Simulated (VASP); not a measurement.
# MgSe (P6_3mc) in VASP: single point with PBE

Aim: the single point of MgSe with PBE.

Everything below comes from runs of VASP 6.6.1. Logs are shortened: lines on timing, memory, paths and dates and some standing lists are left out, and cuts for length are marked.

**1. The cell of the first run**

It takes space group P6_3mc (No. 186, hexagonal). Conventional cell: a = 4.277 Å, b = 4.277 Å, c = 6.906 Å, α = 90.00°, β = 90.00°, γ = 120.00°. Mg (site symmetry 3m) has 4 Se at 2.61 Å within 3.4 Å. Se (site symmetry 3m) has 4 Mg at 2.61 Å within 3.4 Å.

**2. Single point, PBE (27.35 Å³/atom)**

INCAR reads:

```
SYSTEM = MgSe
PREC = Accurate
ENCUT = 600
EDIFF = 1E-6
ISMEAR = -1
SIGMA = 0.01
LREAL = .FALSE.
LASPH = .TRUE.
NELM = 120
ALGO = Normal
ISIF = 2
LWAVE = .FALSE.
LCHARG = .FALSE.
GGA = PE
NBANDS = 16
GGA_COMPAT = .FALSE.
```

KPOINTS reads:

```
Automatic mesh
0
G
  7 7 4
  0 0 0
```

POSCAR reads:

```
MgSe
1.0
    4.2770192051      0.0000000000      0.0000000000
   -2.1385096026      3.7040072841      0.0000000000
    0.0000000000      0.0000000000      6.9064217726
Mg Se
2 2
Direct
    0.6666666667      0.3333333333      0.4983122400
    0.3333333333      0.6666666667      0.9983122400
    0.6666666667      0.3333333333      0.8766877600
    0.3333333333      0.6666666667      0.3766877600
```

Potentials or basis: VASP PAW PBE potentials, release 64 (Mg, Se).

The run is started by

```bash
$ cat potpaw_PBE.64/Mg/POTCAR potpaw_PBE.64/Se/POTCAR > POTCAR
$ mpirun -np 1 vasp_std > vasp.out
```

OUTCAR:

```text
SYSTEM = MgSe
   PREC = Accurate
   ENCUT = 600
   EDIFF = 1E-6
   ISMEAR = -1
   LREAL = .FALSE.
   LASPH = .TRUE.
   NELM = 120
   ISIF = 2
   GGA = PE

 ion  position               nearest neighbor table
   1  0.667  0.333  0.498-   4 2.61   4 2.61   4 2.61   3 2.61
   2  0.333  0.667  0.998-   3 2.61   3 2.61   3 2.61   4 2.61
   3  0.667  0.333  0.877-   2 2.61   2 2.61   2 2.61   1 2.61
   4  0.333  0.667  0.377-   1 2.61   1 2.61   1 2.61   2 2.61

  LATTYP: Found a hexagonal cell.
 ALAT       =     4.2770192051
 C/A-ratio  =     1.6147745524

  Lattice vectors:

 A1 = (   4.2770192051,   0.0000000000,   0.0000000000)
 A2 = (  -2.1385096026,   3.7040072841,   0.0000000000)
 A3 = (   0.0000000000,   0.0000000000,   6.9064217726)

Analysis of symmetry for initial positions (statically):
=====================================================================
 Subroutine PRICEL returns:
 Original cell was already a primitive cell.

 Routine SETGRP: Setting up the symmetry group for a
 hexagonal supercell.

 Subroutine GETGRP returns: Found 12 space group operations
 (whereof  6 operations were pure point group operations)
 out of a pool of 24 trial point group operations.

The static configuration has the point symmetry C_3v.
 The point group associated with its full space group is C_6v.

Analysis of symmetry for dynamics (positions and initial velocities):
=====================================================================
 Subroutine PRICEL returns:
 Original cell was already a primitive cell.

 Routine SETGRP: Setting up the symmetry group for a
 hexagonal supercell.

 Subroutine GETGRP returns: Found 12 space group operations
 (whereof  6 operations were pure point group operations)
 out of a pool of 24 trial point group operations.

The dynamic configuration has the point symmetry C_3v.
 The point group associated with its full space group is C_6v.

 Subroutine INISYM returns: Found 12 space group operations
 (whereof  6 operations are pure point group operations),
 and found     1 'primitive' translations

----------------------------------------------------------------------------------------

                                     Primitive cell

  volume of cell :     109.4123

  direct lattice vectors                    reciprocal lattice vectors
     4.277019205  0.000000000  0.000000000     0.233807695  0.134988935  0.000000000
    -2.138509603  3.704007284  0.000000000     0.000000000  0.269977871  0.000000000
     0.000000000  0.000000000  6.906421773     0.000000000  0.000000000  0.144792779

  length of vectors
     4.277019205  4.277019205  6.906421773     0.269977871  0.269977871  0.144792779

  position of ions in fractional coordinates (direct lattice)
     0.666666667  0.333333333  0.498312240
     0.333333333  0.666666667  0.998312240
     0.666666667  0.333333333  0.876687760
     0.333333333  0.666666667  0.376687760

  ion indices of the primitive-cell ions
   primitive index   ion index
                 1           1
                 2           2
                 3           3
                 4           4

----------------------------------------------------------------------------------------

 KPOINTS: Automatic mesh

Automatic generation of k-mesh.
 Grid dimensions read from file:
 generate k-points for:    7    7    4

 Generating k-lattice:

  Cartesian coordinates                     Fractional coordinates (reciprocal lattice)
     0.033401099  0.019284134  0.000000000     0.142857143  0.000000000  0.000000000
     0.000000000  0.038568267  0.000000000     0.000000000  0.142857143  0.000000000
     0.000000000  0.000000000  0.036198195     0.000000000  0.000000000  0.250000000

  Length of vectors
     0.038568267  0.038568267  0.036198195

  Shift w.r.t. Gamma in fractional coordinates (k-lattice)
     0.000000000  0.000000000  0.000000000

 Subroutine IBZKPT returns following result:
 ===========================================

 Found     24 irreducible k-points:

 Following reciprocal coordinates:
            Coordinates               Weight
  0.000000  0.000000  0.000000      1.000000
  0.142857 -0.000000  0.000000      6.000000
  0.285714  0.000000  0.000000      6.000000
  0.428571  0.000000  0.000000      6.000000
  0.142857  0.142857  0.000000      6.000000
  0.285714  0.142857  0.000000     12.000000
[... 16 lines left out ...]
  0.428571  0.142857  0.500000      6.000000
  0.285714  0.285714  0.500000      6.000000
   k-points           NKPTS =     24   k-points in BZ     NKDIM =     24   number of bands    NBANDS=     16
   number of dos      NEDOS =    301   number of ions     NIONS =      4
   total plane-waves  NPLWV =  72576
   dimension x,y,z NGX =    36 NGY =   36 NGZ =   56
   dimension x,y,z NGXF=    72 NGYF=   72 NGZF=  112
   ions per type =               2   2
   NGX,Y,Z   is equivalent  to a cutoff of  13.99, 13.99, 13.48 a.u.
   NGXF,Y,Z  is equivalent  to a cutoff of  27.99, 27.99, 26.96 a.u.
 SYSTEM =  MgSe
   PREC   = accura    normal or accurate (medium, high low for compatibility)
   ISTART =      0    job   : 0-new  1-cont  2-samecut
   ICHARG =      2    charge: 1-file 2-atom 10-const
   ISPIN  =      1    spin polarized calculation?
   LNONCOLLINEAR =      F non collinear calculations
   LSORBIT =      F    spin-orbit coupling
   LASPH  =      T    aspherical Exc in radial PAW
   ENCUT  =  600.0 eV  44.10 Ry    6.64 a.u.   8.54  8.54 13.79*2*pi/ulx,y,z
   NELM   =    120;   NELMIN=  2; NELMDL= -5     # of ELM steps
   EDIFF  = 0.1E-05   stopping-criterion for ELM
   LREAL  =      F    real-space projection
   EDIFFG = 0.1E-04   stopping-criterion for IOM
   NSW    =      0    number of steps for IOM
   IBRION =     -1    ionic relax: 0-MD 1-quasi-New 2-CG
   NFREE  =      0    steps in history (QN), initial steepest desc. (CG)
   ISIF   =      2    stress and relaxation
   ISYM   =      2    0-nonsym 1-usesym 2-fastsym
   POTIM  = 0.5000    time-step for ionic-motion
   TEBEG  =    0.0;   TEEND  =   0.0 temperature during run
   PSTRESS=    0.0 pullay stress
   NELECT =      16.0000    total number of electrons
   NUPDOWN=      -1.0000    fix difference up-down
   EMIN   =  10.00;   EMAX   =-10.00  energy-range for DOS
   EFERMI =   0.00;   METHOD = LEGACY
   ISMEAR =    -1;   SIGMA  =   0.01  broadening in eV -4-tet -1-fermi 0-gaus
   EFERMI_NEDOS =   21; number of points for ismear=-14 and -15
   IALGO  =     38    algorithm
   IMIX   =      4    mixing-type and parameters
     AMIX     =   0.40;   BMIX     =  1.00
     AMIX_MAG =   1.60;   BMIX_MAG =  1.00
  volume/ion in A,a.u.               =      27.35       184.59
  Fermi-wavevector in a.u.,A,eV,Ry     =   0.862501  1.629890 10.121475  0.743907
  Thomas-Fermi vector in A             =   1.980312
   LORBIT       =      0    0 simple, 1 ext, 2 COOP (PROOUT), +10 PAW based schemes
   GGA     = PE    functional components
   LHFCALC =     F    Hartree Fock is set to
   AEXX    =    0.0000 exact exchange contribution
   IVDW    =     0    specifies the selected vdW correction
   LEPSILON=     F    determine dielectric tensor
   LRPA    =     F    only Hartree local field effects (RPA)
 non-spin polarized calculation
  energy-cutoff  :      600.00
  volume of cell :      109.41
 maximum number of plane-waves:      3693
 NGX is ok and might be reduce to    36
   NGX = 17   NGY = 17   NGZ = 27

 number of electron      15.9999999 magnetization

 Free energy of the ion-electron system (eV)
  ---------------------------------------------------
  ext. energy  EPLUGINS =         0.00000000
  ---------------------------------------------------
  free energy    TOTEN  =       -15.05623851 eV

  energy without entropy =      -15.05623851  energy(sigma->0) =      -15.05623851

 E-fermi :   0.7521     XC(G=0):  -8.0248

 val. band max:        0.4992814875   @ k =   0.0000   0.0000   0.0000
 cond. band min:       2.9892075734   @ k =   0.0000   0.0000   0.0000
 fundamental gap:      2.4899260859
 Fermi energy:         0.7521438677

 k-point     1 :       0.0000    0.0000    0.0000
  band No.  band energies     occupation
      1     -11.0453      2.00000
      2     -10.5182      2.00000
      3      -2.6126      2.00000
      4       0.0213      2.00000
      5       0.0213      2.00000
      6       0.4416      2.00000
[... 8 lines left out ...]
     15       8.2075      0.00000
     16       9.0698      0.00000

 k-point     2 :       0.1429   -0.0000    0.0000
  band No.  band energies     occupation
      1     -10.9691      2.00000
      2     -10.4804      2.00000
      3      -2.4714      2.00000
      4      -0.5908      2.00000
      5      -0.2608      2.00000
      6      -0.1379      2.00000
[... 8 lines left out ...]
     15       8.1708      0.00000
     16       8.5710      0.00000

 k-point     3 :       0.2857    0.0000    0.0000
  band No.  band energies     occupation
      1     -10.7773      2.00000
      2     -10.4034      2.00000
      3      -2.1227      2.00000
      4      -1.5734      2.00000
      5      -1.2185      2.00000
      6      -0.4294      2.00000
[... 8 lines left out ...]
     15       8.4179      0.00000
     16       9.2748      0.00000

 k-point     4 :       0.4286    0.0000    0.0000
  band No.  band energies     occupation
      1     -10.5826      2.00000
      2     -10.3685      2.00000
      3      -2.3369      2.00000
      4      -1.8618      2.00000
      5      -1.4326      2.00000
      6      -0.6251      2.00000
[... 8 lines left out ...]
     15       8.8356      0.00000
     16      10.1956      0.00000

 k-point     5 :       0.1429    0.1429    0.0000
  band No.  band energies     occupation
      1     -10.8344      2.00000
      2     -10.4228      2.00000
      3      -2.2148      2.00000
      4      -1.1572      2.00000
      5      -1.1346      2.00000
      6      -0.3590      2.00000
[... 8 lines left out ...]
     15       8.5698      0.00000
     16       8.6641      0.00000

 k-point     6 :       0.2857    0.1429    0.0000
  band No.  band energies     occupation
      1     -10.6345      2.00000
      2     -10.3697      2.00000
      3      -2.0521      2.00000
      4      -1.7618      2.00000
      5      -1.4733      2.00000
      6      -0.8188      2.00000
[... 8 lines left out ...]
     15       8.5078      0.00000
     16       9.4218      0.00000
[... 267 lines left out ...]
 k-point    21 :       0.1429    0.1429    0.5000
  band No.  band energies     occupation
      1     -10.6375      2.00000
      2     -10.6375      2.00000
      3      -1.7836      2.00000
      4      -1.7836      2.00000
      5      -0.3834      2.00000
      6      -0.3834      2.00000
[... 8 lines left out ...]
     15       8.5505      0.00000
     16       8.5505      0.00000

 k-point    22 :       0.2857    0.1429    0.5000
  band No.  band energies     occupation
      1     -10.5038      2.00000
      2     -10.5038      2.00000
      3      -2.2177      2.00000
      4      -2.2177      2.00000
      5      -0.6616      2.00000
      6      -0.6616      2.00000
[... 8 lines left out ...]
     15       8.7998      0.00000
     16       8.7998      0.00000

 k-point    23 :       0.4286    0.1429    0.5000
  band No.  band energies     occupation
      1     -10.4412      2.00000
      2     -10.4412      2.00000
      3      -2.4214      2.00000
      4      -2.4214      2.00000
      5      -0.8096      2.00000
      6      -0.8096      2.00000
[... 8 lines left out ...]
     15       9.7107      0.00000
     16       9.7107      0.00000

 k-point    24 :       0.2857    0.2857    0.5000
  band No.  band energies     occupation
      1     -10.4264      2.00000
      2     -10.4264      2.00000
      3      -2.2718      2.00000
      4      -2.2718      2.00000
      5      -1.2131      2.00000
      6      -1.2131      2.00000
[... 8 lines left out ...]
     15       8.8113      0.00000
     16       8.8113      0.00000

------------------------ aborting loop because EDIFF is reached ----------------------------------------

  FORCE on cell =-STRESS in cart. coord.  units (eV):
  Direction    XX          YY          ZZ          XY          YZ          ZX
  --------------------------------------------------------------------------------------
  -------------------------------------------------------------------------------------
  Total       -0.4897416     -0.4897416     -0.4840785      0.0000000     -0.0000000      0.0000000
  in kB       -7.1715238     -7.1715238     -7.0885959      0.0000000     -0.0000000      0.0000000
  external PRESSURE =      -7.1438812 kB  Pullay stress =       0.0000000 kB

 VOLUME and BASIS-vectors are now :
 -----------------------------------------------------------------------------
  energy-cutoff  :      600.00
  volume of cell :      109.41
      direct lattice vectors                 reciprocal lattice vectors
     4.277019205  0.000000000  0.000000000     0.233807695  0.134988935  0.000000000
    -2.138509603  3.704007284  0.000000000     0.000000000  0.269977871  0.000000000
     0.000000000  0.000000000  6.906421773     0.000000000  0.000000000  0.144792779

 POSITION                                       TOTAL-FORCE (eV/Angst)
 -----------------------------------------------------------------------------------
      2.13851      1.23467      3.44155         0.000000     -0.000000     -0.006395
     -0.00000      2.46934      6.89477         0.000000      0.000000     -0.006395
      2.13851      1.23467      6.05478         0.000000     -0.000000      0.006395
     -0.00000      2.46934      2.60156        -0.000000     -0.000000      0.006395
 -----------------------------------------------------------------------------------
    total drift:                               -0.000000      0.000000      0.000381

  FREE ENERGIE OF THE ION-ELECTRON SYSTEM (eV)
  ---------------------------------------------------
  free  energy   TOTEN  =       -15.0562385097 eV

  energy  without entropy=      -15.0562385097  energy(sigma->0) =      -15.05623851
```

It took 22 s on 1 thread of Intel Xeon 6975P-C (Granite Rapids), shared host; peak memory 0.26 GiB.

Results:

* Free energy: -15.0562 eV
* Pressure: -0.7 GPa
* Largest force: 0.006 eV/Å
* Band gap on the k mesh: 2.49 eV

Forces on the atoms (eV/Å):
```
Mg   0.000  0.000 -0.006
Mg   0.000  0.000 -0.006
Se   0.000  0.000  0.006
Se   0.000  0.000  0.006
```
